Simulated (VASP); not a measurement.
# Tm3BF (Pm-3m) in VASP: a series of runs

The runs below take Tm3BF through single point, relaxation of cell and atoms, with PBE.

Everything below comes from runs of VASP 6.6.1. Logs are shortened: lines on timing, memory, paths and dates and some standing lists are left out, and cuts for length are marked.

### Step 1. The cell of the first run

It takes space group Pm-3m (No. 221, cubic). The conventional cell has a = 4.547 Å, b = 4.547 Å, c = 4.547 Å, α = 90.00°, β = 90.00°, γ = 90.00°. Tm (site symmetry 4/mmm) has 2 F at 2.27 Å within 3.0 Å. Within 4.2 Å of B (site symmetry m-3m) lie 12 Tm at 3.21 Å and 8 F at 3.94 Å. Within 3.0 Å of F (site symmetry m-3m) lie 6 Tm at 2.27 Å.

The cell was built from a structure type or drawn by symmetry, and may not be a known phase.

### Step 2. Single point, PBE

INCAR

```
SYSTEM = Tm3BF
PREC     = Accurate       ! precision mode
ENCUT    = 600            ! plane-wave cutoff, eV
EDIFF    = 1E-6           ! SCF threshold, eV
ISMEAR   = 0              ! smearing method
SIGMA    = 0.1            ! smearing width, eV
LREAL    = .False.        ! projectors in reciprocal space
LASPH    = .True.         ! aspherical terms in the spheres
NELM     = 200            ! most SCF steps
ALGO     = Normal         ! electronic algorithm
ISIF     = 2              ! what is computed and relaxed
LWAVE    = .False.        ! write WAVECAR
LCHARG   = .False.        ! write CHGCAR
GGA      = PE             ! functional
NBANDS   = 48             ! bands
GGA_COMPAT= .False.      
LMAXMIX  = 6              ! l up to which the mixer works
```

KPOINTS

```
Automatic mesh
0
Gamma
  8 8 8
  0 0 0
```

POSCAR

```
Tm3BF
1.0
    4.5465666600      0.0000000000      0.0000000000
    0.0000000000      4.5465666600      0.0000000000
    0.0000000000      0.0000000000      4.5465666600
Tm B F
3 1 1
Direct
    0.5000000000      0.0000000000      0.0000000000
    0.0000000000      0.5000000000      0.0000000000
    0.0000000000      0.0000000000      0.5000000000
    0.5000000000      0.5000000000      0.5000000000
    0.0000000000      0.0000000000      0.0000000000
```

Potentials or basis: VASP PAW PBE potentials, release 64 (Tm, B, F).

Run with:

```bash
$ cat potpaw_PBE.64/Tm/POTCAR potpaw_PBE.64/B/POTCAR potpaw_PBE.64/F/POTCAR > POTCAR
$ mpirun -np 1 vasp_std > vasp.out
```

OUTCAR:

```text
SYSTEM = Tm3BF
   PREC = Accurate
   ENCUT = 600
   EDIFF = 1E-6
   ISMEAR = 0
   LREAL = .False.
   LASPH = .True.
   NELM = 200
   ISIF = 2
   GGA = PE

 ion  position               nearest neighbor table
   1  0.500  0.000  0.000-   5 2.27   5 2.27   2 3.21   3 3.21   2 3.21   2 3.21   3 3.21   3 3.21
                             3 3.21   2 3.21
   2  0.000  0.500  0.000-   5 2.27   5 2.27   1 3.21   3 3.21   1 3.21   3 3.21   3 3.21   3 3.21
                             1 3.21   1 3.21
   3  0.000  0.000  0.500-   5 2.27   5 2.27   1 3.21   1 3.21   2 3.21   2 3.21   2 3.21   2 3.21
                             1 3.21   1 3.21
   4  0.500  0.500  0.500-
   5  0.000  0.000  0.000-   1 2.27   2 2.27   3 2.27   3 2.27   2 2.27   1 2.27

  LATTYP: Found a simple cubic cell.
 ALAT       =     4.5465666600

  Lattice vectors:

 A1 = (   4.5465666600,   0.0000000000,   0.0000000000)
 A2 = (   0.0000000000,   4.5465666600,   0.0000000000)
 A3 = (   0.0000000000,   0.0000000000,   4.5465666600)

Analysis of symmetry for initial positions (statically):
=====================================================================
 Subroutine PRICEL returns:
 Original cell was already a primitive cell.

 Routine SETGRP: Setting up the symmetry group for a
 simple cubic supercell.

 Subroutine GETGRP returns: Found 48 space group operations
 (whereof 48 operations were pure point group operations)
 out of a pool of 48 trial point group operations.

The static configuration has the point symmetry O_h .

Analysis of symmetry for dynamics (positions and initial velocities):
=====================================================================
 Subroutine PRICEL returns:
 Original cell was already a primitive cell.

 Routine SETGRP: Setting up the symmetry group for a
 simple cubic supercell.

 Subroutine GETGRP returns: Found 48 space group operations
 (whereof 48 operations were pure point group operations)
 out of a pool of 48 trial point group operations.

The dynamic configuration has the point symmetry O_h .

 Subroutine INISYM returns: Found 48 space group operations
 (whereof 48 operations are pure point group operations),
 and found     1 'primitive' translations

----------------------------------------------------------------------------------------

                                     Primitive cell
[... 96 lines left out ...]
   NELM   =    200;   NELMIN=  2; NELMDL= -5     # of ELM steps
   EDIFF  = 0.1E-05   stopping-criterion for ELM
   LREAL  =      F    real-space projection
   EDIFFG = 0.1E-04   stopping-criterion for IOM
   NSW    =      0    number of steps for IOM
   IBRION =     -1    ionic relax: 0-MD 1-quasi-New 2-CG
   NFREE  =      0    steps in history (QN), initial steepest desc. (CG)
   ISIF   =      2    stress and relaxation
   ISYM   =      2    0-nonsym 1-usesym 2-fastsym
   POTIM  = 0.5000    time-step for ionic-motion
   TEBEG  =    0.0;   TEEND  =   0.0 temperature during run
   PSTRESS=    0.0 pullay stress
   NELECT =      79.0000    total number of electrons
   NUPDOWN=      -1.0000    fix difference up-down
   EMIN   =  10.00;   EMAX   =-10.00  energy-range for DOS
   EFERMI =   0.00;   METHOD = LEGACY
   ISMEAR =     0;   SIGMA  =   0.10  broadening in eV -4-tet -1-fermi 0-gaus
   EFERMI_NEDOS =   21; number of points for ismear=-14 and -15
   IALGO  =     38    algorithm
   IMIX   =      4    mixing-type and parameters
     AMIX     =   0.40;   BMIX     =  1.00
     AMIX_MAG =   1.60;   BMIX_MAG =  1.00
  volume/ion in A,a.u.               =      18.80       126.85
  Fermi-wavevector in a.u.,A,eV,Ry     =   1.545018  2.919661 32.478217  2.387082
  Thomas-Fermi vector in A             =   2.650457
   LORBIT       =      0    0 simple, 1 ext, 2 COOP (PROOUT), +10 PAW based schemes
   GGA     = PE    functional components
   LHFCALC =     F    Hartree Fock is set to
   AEXX    =    0.0000 exact exchange contribution
   IVDW    =     0    specifies the selected vdW correction
   LEPSILON=     F    determine dielectric tensor
   LRPA    =     F    only Hartree local field effects (RPA)
 non-spin polarized calculation
 Gauss-broadening in eV      SIGMA  =   0.10
  energy-cutoff  :      600.00
  volume of cell :       93.98
 maximum number of plane-waves:      3178
   NGX = 19   NGY = 19   NGZ = 19

 number of electron      79.0000056 magnetization

 Free energy of the ion-electron system (eV)
  ---------------------------------------------------
  ext. energy  EPLUGINS =         0.00000000
  ---------------------------------------------------
  free energy    TOTEN  =       -22.04639340 eV

  energy without entropy =      -21.80304942  energy(sigma->0) =      -21.92472141

 E-fermi :   3.2709     XC(G=0): -11.0237

 val. band max:        3.2689877751   @ k =   0.1250   0.0000   0.0000
 cond. band min:       3.2709587078   @ k =   0.1250   0.1250   0.1250
 fundamental gap:      0.0019709327
 Fermi energy:         3.2708687520

 k-point     1 :       0.0000    0.0000    0.0000
  band No.  band energies     occupation
      1     -46.6582      2.00000
      2     -46.5104      2.00000
      3     -46.5104      2.00000
      4     -25.5672      2.00000
      5     -20.8239      2.00000
      6     -20.8239      2.00000
[... 1213 lines left out ...]
     47       6.7973      0.00000
     48       7.6334      0.00000

 [... further k-points ...]

------------------------ aborting loop because EDIFF is reached ----------------------------------------

  FORCE on cell =-STRESS in cart. coord.  units (eV):
  Direction    XX          YY          ZZ          XY          YZ          ZX
  --------------------------------------------------------------------------------------
  -------------------------------------------------------------------------------------
  Total        2.0537165      2.0537165      2.0537165     -0.0000000     -0.0000000      0.0000000
  in kB       35.0106667     35.0106667     35.0106667     -0.0000000     -0.0000000      0.0000000
  external PRESSURE =      35.0106667 kB  Pullay stress =       0.0000000 kB

 VOLUME and BASIS-vectors are now :
 -----------------------------------------------------------------------------
  energy-cutoff  :      600.00
  volume of cell :       93.98
      direct lattice vectors                 reciprocal lattice vectors
     4.546566660  0.000000000  0.000000000     0.219946187  0.000000000  0.000000000
     0.000000000  4.546566660  0.000000000     0.000000000  0.219946187  0.000000000
     0.000000000  0.000000000  4.546566660     0.000000000  0.000000000  0.219946187

 POSITION                                       TOTAL-FORCE (eV/Angst)
 -----------------------------------------------------------------------------------
      2.27328      0.00000      0.00000         0.000000      0.000000      0.000000
      0.00000      2.27328      0.00000         0.000000      0.000000      0.000000
      0.00000      0.00000      2.27328         0.000000      0.000000      0.000000
      2.27328      2.27328      2.27328         0.000000      0.000000      0.000000
      0.00000      0.00000      0.00000         0.000000      0.000000      0.000000
 -----------------------------------------------------------------------------------
    total drift:                                0.000000      0.000000     -0.000000

  FREE ENERGIE OF THE ION-ELECTRON SYSTEM (eV)
  ---------------------------------------------------
  free  energy   TOTEN  =       -22.0463933982 eV

  energy  without entropy=      -21.8030494179  energy(sigma->0) =      -21.92472141
```

It took 3.5 min on 1 thread of Intel Xeon 6975P-C (Granite Rapids), shared host; peak memory 0.33 GiB.

What came out:

```yaml
Free_energy: -22.0464 eV
Pressure: 3.5 GPa
Band_gap_on_the_k_mesh: zero (an odd number of electrons rules out a gap without spin polarisation)
```

Levels at points of the mesh, in eV from the Fermi level:
```tsv
k point	band 38	band 39	band 40	band 41	band 42	band 43
(0.00, 0.00, 0.00)	-0.08	-0.08	-0.08	-0.06	-0.06	-0.06
(0.50, 0.00, 0.00)	-0.07	-0.07	0.04	0.04	0.49	1.67
(0.50, 0.50, 0.00)	-0.10	-0.08	-0.06	0.01	2.03	2.13
(0.50, 0.50, 0.50)	-0.03	0.09	0.09	0.09	0.14	0.14
```

Caveat: the cell stands under pressure; spin-orbit coupling is left out, which moves the levels of the heavy elements; an odd number of electrons without spin polarisation forces a metal; a magnetic or distorted state may lie lower; the run has no spin polarisation; semilocal functionals describe open f shells poorly, which spoils levels, moments and volumes. Spin polarisation is off, so any magnetic state and its effect on volume and gap are missing.

[end of part 1 of 2]
